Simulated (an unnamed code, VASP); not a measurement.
## SnO2 in VASP and in the unnamed code

File POSCAR:

```
SnO2
1.0
    1.5612862027      0.9014090045      4.6349211758
   -1.5612862027      0.9014090045      4.6349211758
    0.0000000000     -1.8028180090      4.6349211758
Sn O
1 2
Direct
    0.5000000000      0.5000000000      0.5000000000
    0.2371700000      0.2371700000      0.2371700000
    0.7628300000      0.7628300000      0.7628300000
```

The input INCAR.step1:

```
SYSTEM = SnO2
ALGO = Normal ; EDIFF = 1E-4
ENCUT = 520 ; GGA = PE
ISMEAR = 0 ; LASPH = .TRUE.
LCHARG = .FALSE. ; LREAL = .FALSE.
LWAVE = .TRUE. ; NBANDS = 20
NELM = 60 ; PREC = Accurate
SIGMA = 0.01
```

The input INCAR.step2:

```
SYSTEM = SnO2
ALGO = Normal ; EDIFF = 1E-7
ENCUT = 520 ; ISIF = 2
ISMEAR = 0 ; ISTART = 1
LASPH = .TRUE. ; LCHARG = .FALSE.
LMIXTAU = .TRUE. ; LREAL = .FALSE.
LWAVE = .FALSE. ; METAGGA = R2SCAN
NBANDS = 20 ; NELM = 60
PREC = Accurate ; SIGMA = 0.01
```

Contents of KPOINTS:

```
k-points
0
G
  8 8 8
  0 0 0
```

Input for the unnamed code:

```yaml
crystal:
  lattice:
    - [1.5612862026592225, 0.9014090045186957, 4.634921175806552]
    - [-1.5612862026592225, 0.9014090045186957, 4.634921175806552]
    - [0.0, -1.8028180090373913, 4.634921175806552]
  atoms:
    - { symbol: Sn, position: [0.5, 0.5, 0.5] }
    - { symbol: O, position: [0.23717, 0.23717, 0.23717] }
    - { symbol: O, position: [0.76283, 0.76283, 0.76283] }
basis:
  ecutwfc: 600.0
kpoints:
  mp_grid:
    grid: [8, 8, 8]
hamiltonian:
  xc: r2scan
scf:
  convergence:
    dr2_threshold: 1.0e-10
  occupations:
    method: fixed
output:
  stress: true
```

Alike in both runs: task single point; functional r2SCAN; k mesh 8 × 8 × 8; no spin polarisation.

```csv
,VASP,unnamed code
version,VASP 6.6.1,unnamed code
potentials or method,"VASP PAW PBE potentials, release 64 (Sn_d, O), cutoff 520 eV","plane waves, PAW"
occupations,"gaussian, width 0.01 eV",fixed
valence electrons in the cell,26,26
```

```tsv
	VASP	unnamed code	unnamed code less VASP
pressure (GPa)	12.8	11.4	-1.40
traceless stress, the component that is largest in VASP (GPa)	-7.45	-6.63	+0.812
```

VASP's potentials were made for PBE, not for r2SCAN.

Run times:

|  | VASP | unnamed code |
| --- | --- | --- |
| wall time | not given | 6 s |
| run on | 1 core | 1 thread |
| processor | Intel Xeon Platinum 8559C (Emerald Rapids) | Intel Xeon at 2.3 GHz |
| launch command | `mpirun -np 1 vasp_std > vasp.out` | not recorded |

Each run was timed once on a shared host, so it is rough. A time includes anything else that the run computed. The unnamed code was a development build.
